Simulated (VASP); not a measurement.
# Se (Pm-3m) in VASP: further runs

Runs on Se. Level: revPBE. Tasks: single point, relaxation of cell and atoms.

Program: VASP 6.6.1. These are calculated values, not measurements. Logs are shortened: lines on timing, memory, paths and dates and some standing lists are left out, and cuts for length are marked.

## (1) The cell of the first run

The structure is cubic, space group Pm-3m (No. 221). Conventional cell: a = 2.848 Å, b = 2.848 Å, c = 2.848 Å, α = 90.00°, β = 90.00°, γ = 90.00°. Within 3.8 Å of Se (site symmetry m-3m) lie 6 Se at 2.85 Å.

This isn't the form of Se at room conditions, which is trigonal, of chains.

## (2) Single point, revPBE

File INCAR:

```
ALGO     = Normal         # electronic algorithm
EDIFF    = 1E-6           # SCF threshold, eV
ENCUT    = 500            # plane-wave cutoff, eV
GGA      = RE             # functional
GGA_COMPAT= F            
ISIF     = 2              # what is computed and relaxed
ISMEAR   = -1             # smearing method
LASPH    = T              # aspherical terms in the spheres
LCHARG   = F              # write CHGCAR
LREAL    = F              # projectors in reciprocal space
LWAVE    = F              # write WAVECAR
NBANDS   = 9              # bands
NELM     = 120            # most SCF steps
PREC     = Accurate       # precision mode
SIGMA    = 0.1            # smearing width, eV
```

File KPOINTS:

```
k-points
0
Gamma
  11 11 11
```

File POSCAR:

```
Se
1.0
    2.8483946859      0.0000000000      0.0000000000
    0.0000000000      2.8483946859      0.0000000000
    0.0000000000      0.0000000000      2.8483946859
Se
1
Direct
    0.0000000000      0.0000000000      0.0000000000
```

Potentials or basis: VASP PAW PBE potentials, release 64 (Se).

Run with:

```bash
cat potpaw_PBE.64/Se/POTCAR > POTCAR
mpirun -np 1 vasp_std > vasp.out
```

OUTCAR:

```text
EDIFF = 1E-6
   ENCUT = 500
   GGA = RE
   ISIF = 2
   ISMEAR = -1
   LASPH = T
   LREAL = F
   NELM = 120
   PREC = Accurate

 ion  position               nearest neighbor table
   1  0.000  0.000  0.000-

  LATTYP: Found a simple cubic cell.
 ALAT       =     2.8483946859

  Lattice vectors:

 A1 = (   2.8483946859,   0.0000000000,   0.0000000000)
 A2 = (   0.0000000000,   2.8483946859,   0.0000000000)
 A3 = (   0.0000000000,   0.0000000000,   2.8483946859)

Analysis of symmetry for initial positions (statically):
=====================================================================
 Subroutine PRICEL returns:
 Original cell was already a primitive cell.

 Routine SETGRP: Setting up the symmetry group for a
 simple cubic supercell.

 Subroutine GETGRP returns: Found 48 space group operations
 (whereof 48 operations were pure point group operations)
 out of a pool of 48 trial point group operations.

The static configuration has the point symmetry O_h .

Analysis of symmetry for dynamics (positions and initial velocities):
=====================================================================
 Subroutine PRICEL returns:
 Original cell was already a primitive cell.

 Routine SETGRP: Setting up the symmetry group for a
 simple cubic supercell.

 Subroutine GETGRP returns: Found 48 space group operations
 (whereof 48 operations were pure point group operations)
 out of a pool of 48 trial point group operations.

The dynamic configuration has the point symmetry O_h .

 Subroutine INISYM returns: Found 48 space group operations
 (whereof 48 operations are pure point group operations),
 and found     1 'primitive' translations

----------------------------------------------------------------------------------------

                                     Primitive cell

  volume of cell :      23.1100

  direct lattice vectors                    reciprocal lattice vectors
     2.848394686  0.000000000  0.000000000     0.351074942  0.000000000  0.000000000
     0.000000000  2.848394686  0.000000000     0.000000000  0.351074942  0.000000000
     0.000000000  0.000000000  2.848394686     0.000000000  0.000000000  0.351074942

  length of vectors
     2.848394686  2.848394686  2.848394686     0.351074942  0.351074942  0.351074942

  position of ions in fractional coordinates (direct lattice)
     0.000000000  0.000000000  0.000000000

  ion indices of the primitive-cell ions
   primitive index   ion index
                 1           1

----------------------------------------------------------------------------------------

 KPOINTS: k-points

Automatic generation of k-mesh.
 Grid dimensions read from file:
 generate k-points for:   11   11   11

 Generating k-lattice:

  Cartesian coordinates                     Fractional coordinates (reciprocal lattice)
     0.031915904  0.000000000  0.000000000     0.090909091  0.000000000  0.000000000
     0.000000000  0.031915904  0.000000000     0.000000000  0.090909091  0.000000000
     0.000000000  0.000000000  0.031915904     0.000000000  0.000000000  0.090909091

  Length of vectors
     0.031915904  0.031915904  0.031915904

  Shift w.r.t. Gamma in fractional coordinates (k-lattice)
     0.000000000  0.000000000  0.000000000

 Subroutine IBZKPT returns following result:
 ===========================================

 Found     56 irreducible k-points:

 Following reciprocal coordinates:
            Coordinates               Weight
  0.000000  0.000000  0.000000      1.000000
  0.090909  0.000000  0.000000      6.000000
  0.181818  0.000000  0.000000      6.000000
  0.272727  0.000000  0.000000      6.000000
  0.363636  0.000000  0.000000      6.000000
  0.454545  0.000000  0.000000      6.000000
[... 16 lines left out ...]
  0.181818  0.090909  0.090909     24.000000
  0.272727  0.090909  0.090909     24.000000
 [... further k-points ...]
   k-points           NKPTS =     56   k-points in BZ     NKDIM =     56   number of bands    NBANDS=      9
   number of dos      NEDOS =    301   number of ions     NIONS =      1
   total plane-waves  NPLWV =  13824
   dimension x,y,z NGX =    24 NGY =   24 NGZ =   24
   dimension x,y,z NGXF=    48 NGYF=   48 NGZF=   48
   ions per type =               1
   NGX,Y,Z   is equivalent  to a cutoff of  14.01, 14.01, 14.01 a.u.
   NGXF,Y,Z  is equivalent  to a cutoff of  28.02, 28.02, 28.02 a.u.
 SYSTEM =  unknown system
   PREC   = accura    normal or accurate (medium, high low for compatibility)
   ISTART =      0    job   : 0-new  1-cont  2-samecut
   ICHARG =      2    charge: 1-file 2-atom 10-const
   ISPIN  =      1    spin polarized calculation?
   LNONCOLLINEAR =      F non collinear calculations
   LSORBIT =      F    spin-orbit coupling
   LASPH  =      T    aspherical Exc in radial PAW
   ENCUT  =  500.0 eV  36.75 Ry    6.06 a.u.   5.19  5.19  5.19*2*pi/ulx,y,z
   NELM   =    120;   NELMIN=  2; NELMDL= -5     # of ELM steps
   EDIFF  = 0.1E-05   stopping-criterion for ELM
   LREAL  =      F    real-space projection
   EDIFFG = 0.1E-04   stopping-criterion for IOM
   NSW    =      0    number of steps for IOM
   IBRION =     -1    ionic relax: 0-MD 1-quasi-New 2-CG
   NFREE  =      0    steps in history (QN), initial steepest desc. (CG)
   ISIF   =      2    stress and relaxation
   ISYM   =      2    0-nonsym 1-usesym 2-fastsym
   POTIM  = 0.5000    time-step for ionic-motion
   TEBEG  =    0.0;   TEEND  =   0.0 temperature during run
   PSTRESS=    0.0 pullay stress
   NELECT =       6.0000    total number of electrons
   NUPDOWN=      -1.0000    fix difference up-down
   EMIN   =  10.00;   EMAX   =-10.00  energy-range for DOS
   EFERMI =   0.00;   METHOD = LEGACY
   ISMEAR =    -1;   SIGMA  =   0.10  broadening in eV -4-tet -1-fermi 0-gaus
   EFERMI_NEDOS =   21; number of points for ismear=-14 and -15
   IALGO  =     38    algorithm
   IMIX   =      4    mixing-type and parameters
     AMIX     =   0.40;   BMIX     =  1.00
     AMIX_MAG =   1.60;   BMIX_MAG =  1.00
  volume/ion in A,a.u.               =      23.11       155.95
  Fermi-wavevector in a.u.,A,eV,Ry     =   1.044380  1.973591 14.840268  1.090729
  Thomas-Fermi vector in A             =   2.179130
   LORBIT       =      0    0 simple, 1 ext, 2 COOP (PROOUT), +10 PAW based schemes
   GGA     = RE    functional components
   LHFCALC =     F    Hartree Fock is set to
   AEXX    =    0.0000 exact exchange contribution
   IVDW    =     0    specifies the selected vdW correction
   LEPSILON=     F    determine dielectric tensor
   LRPA    =     F    only Hartree local field effects (RPA)
 non-spin polarized calculation
  energy-cutoff  :      500.00
  volume of cell :       23.11
 maximum number of plane-waves:       603
 NGX is ok and might be reduce to    24

 number of electron       5.9999999 magnetization

 Free energy of the ion-electron system (eV)
  ---------------------------------------------------
  ext. energy  EPLUGINS =         0.00000000
  ---------------------------------------------------
  free energy    TOTEN  =        -2.99679518 eV

  energy without entropy =       -2.98049936  energy(sigma->0) =       -2.98864727

 E-fermi :   4.4842     XC(G=0):  -9.7359

 val. band max:        4.3922383333   @ k =   0.3636   0.1818   0.1818
 cond. band min:       4.4901463048   @ k =   0.4545   0.1818   0.1818
 fundamental gap:      0.0979079715
 Fermi energy:         4.4842200767

 k-point     1 :       0.0000    0.0000    0.0000
  band No.  band energies     occupation
      1     -11.3299      2.00000
      2       5.8590      0.00000
      3       5.8590      0.00000
      4       5.8590      0.00000
      5      12.2927      0.00000
      6      12.2927      0.00000
      7      12.3781      0.00000
      8      26.4180      0.00000
      9      26.4180      0.00000

 k-point     2 :       0.0909    0.0000    0.0000
  band No.  band energies     occupation
      1     -11.2165      2.00000
      2       4.7138      0.18287
      3       5.9477      0.00000
      4       5.9477      0.00000
      5      12.4084      0.00000
      6      12.4886      0.00000
      7      13.7101      0.00000
      8      24.6119      0.00000
      9      24.6119      0.00000

 k-point     3 :       0.1818    0.0000    0.0000
  band No.  band energies     occupation
      1     -10.8882      2.00000
      2       2.5992      2.00000
      3       6.1982      0.00000
      4       6.1982      0.00000
      5      12.7453      0.00000
      6      12.9031      0.00000
      7      16.4656      0.00000
      8      22.3242      0.00000
      9      22.3242      0.00000

 k-point     4 :       0.2727    0.0000    0.0000
  band No.  band energies     occupation
      1     -10.3889      2.00000
      2       0.5381      2.00000
      3       6.5592      0.00000
      4       6.5592      0.00000
      5      13.2637      0.00000
      6      13.5870      0.00000
      7      18.8406      0.00000
      8      20.3591      0.00000
      9      20.3591      0.00000
[... 205 lines left out ...]
 k-point    22 :       0.0909    0.0909    0.0909
  band No.  band energies     occupation
      1     -10.9898      2.00000
      2       4.8915      0.03349
      3       4.8915      0.03349
      4       4.9352      0.02175
      5      13.8691      0.00000
      6      13.9626      0.00000
      7      13.9626      0.00000
      8      22.8028      0.00000
      9      23.2236      0.00000

 k-point    23 :       0.1818    0.0909    0.0909
  band No.  band energies     occupation
      1     -10.6618      2.00000
      2       2.8053      2.00000
      3       5.1568      0.00240
      4       5.2012      0.00154
      5      14.2001      0.00000
      6      14.2753      0.00000
      7      16.5527      0.00000
      8      20.8250      0.00000
      9      21.0319      0.00000

 k-point    24 :       0.2727    0.0909    0.0909
  band No.  band energies     occupation
      1     -10.1630      2.00000
      2       0.7517      2.00000
      3       5.5426      0.00005
      4       5.6130      0.00003
      5      14.6115      0.00000
      6      14.7498      0.00000
      7      17.7683      0.00000
      8      18.7791      0.00000
      9      21.1145      0.00000

 [... further k-points ...]

------------------------ aborting loop because EDIFF is reached ----------------------------------------

  FORCE on cell =-STRESS in cart. coord.  units (eV):
  Direction    XX          YY          ZZ          XY          YZ          ZX
  --------------------------------------------------------------------------------------
  -------------------------------------------------------------------------------------
  Total       -0.0040580     -0.0040580     -0.0040580      0.0000000     -0.0000000      0.0000000
  in kB       -0.2813327     -0.2813327     -0.2813327      0.0000000     -0.0000000      0.0000000
  external PRESSURE =      -0.2813327 kB  Pullay stress =       0.0000000 kB

 VOLUME and BASIS-vectors are now :
 -----------------------------------------------------------------------------
  energy-cutoff  :      500.00
  volume of cell :       23.11
      direct lattice vectors                 reciprocal lattice vectors
     2.848394686  0.000000000  0.000000000     0.351074942  0.000000000  0.000000000
     0.000000000  2.848394686  0.000000000     0.000000000  0.351074942  0.000000000
     0.000000000  0.000000000  2.848394686     0.000000000  0.000000000  0.351074942

 POSITION                                       TOTAL-FORCE (eV/Angst)
 -----------------------------------------------------------------------------------
      0.00000      0.00000      0.00000         0.000000      0.000000      0.000000
 -----------------------------------------------------------------------------------
    total drift:                               -0.000000     -0.000000      0.000000

  FREE ENERGIE OF THE ION-ELECTRON SYSTEM (eV)
  ---------------------------------------------------
  free  energy   TOTEN  =        -2.9967951755 eV

  energy  without entropy=       -2.9804993555  energy(sigma->0) =       -2.98864727
```

Run time: 6.8 s. Hardware: 1 thread of Intel Xeon Platinum 8259CL at 2.50GHz (Skylake/Cascade Lake), shared host; peak memory 0.13 GiB.

Results:

* Free energy: -2.9968 eV
* Pressure: 0.0 GPa
* Band gap on the k mesh: zero (bands 3 and 4 overlap by 5.85 eV)

Levels at points of the mesh, in eV from the Fermi level:
| k point | band 1 | band 2 | band 3 | band 4 | band 5 | band 6 | band 7 |
| --- | --- | --- | --- | --- | --- | --- | --- |
| (0.00, 0.00, 0.00) | -15.81 | 1.37 | 1.37 | 1.37 | 7.81 | 7.81 | 7.89 |

Caveat: the PAW data sets were made with another functional, which shifts forces and pressure a little.

## (3) Relaxation of cell and atoms, revPBE

This run uses another cell than the first one, of 23.55 Å³/atom.

File INCAR:

```
  ALGO = Normal
  EDIFF = 1E-7
  EDIFFG = -0.01
  ENCUT = 500
  GGA = RE
  GGA_COMPAT = F
  IBRION = 2
  ISIF = 3
  ISMEAR = -1
  LASPH = T
  LCHARG = F
  LREAL = F
  LWAVE = F
  NELM = 120
  NELMIN = 4
  NSW = 80
  PREC = Accurate
  SIGMA = 0.1
```

KPOINTS is that of step 2.

File POSCAR:

```
Se
1.0
    2.8664900032      0.0000000000      0.0000000000
    0.0000000000      2.8664900032      0.0000000000
    0.0000000000      0.0000000000      2.8664900032
Se
1
Direct
    0.0000000000      0.0000000000      0.0000000000
```

Potentials or basis: VASP PAW PBE potentials, release 64 (Se).

Run with:

```bash
cat potpaw_PBE.64/Se/POTCAR > POTCAR
mpirun -np 1 vasp_std > vasp.out
```

Wall time 13 s (1 thread of Intel Xeon Platinum 8259CL at 2.50GHz (Skylake/Cascade Lake), shared host); peak memory 0.14 GiB.

Results (log left out):

```
Free energy                           : -2.9968 eV
Relaxed volume                        : 23.10 Å³/atom
Relaxed cell                          : a = 2.848 Å, b = 2.848 Å, c = 2.848 Å, α = 90.00°, β = 90.00°, γ = 90.00°
Space group after relaxing (to 0.1 Å) : Pm-3m (No. 221)
Energy gained by relaxing             : 1.8 meV/atom
Ionic steps                           : 3
Pressure after relaxing               : 0.0 GPa
Band gap on the k mesh                : zero (bands 3 and 4 overlap by 5.86 eV)
```

Step by step:
| step | energy change (eV) | largest force (eV/Å) | pressure (GPa) | volume (Å³) |
| --- | --- | --- | --- | --- |
| 1 | 0.0000 | 0.0000 | -1.22 | 23.55 |
| 2 | -0.0016 | 0.0000 | 0.44 | 22.95 |
| 3 | -0.0018 | 0.0000 | 0.00 | 23.10 |

Final structure:
```
CELL_PARAMETERS angstrom
2.84788 0.00000 0.00000
0.00000 2.84788 0.00000
0.00000 0.00000 2.84788
ATOMIC_POSITIONS crystal
Se 0.00000 0.00000 0.00000
```

Levels at points of the mesh, in eV from the Fermi level:
| k point | band 1 | band 2 | band 3 | band 4 | band 5 | band 6 | band 7 |
| --- | --- | --- | --- | --- | --- | --- | --- |
| (0.00, 0.00, 0.00) | -15.82 | 1.38 | 1.38 | 1.38 | 7.81 | 7.81 | 7.90 |

Caveat: the PAW data sets were made with another functional, which shifts forces and pressure a little.

The gap in the log of VASP goes by the Fermi energy; the results here count the filled bands.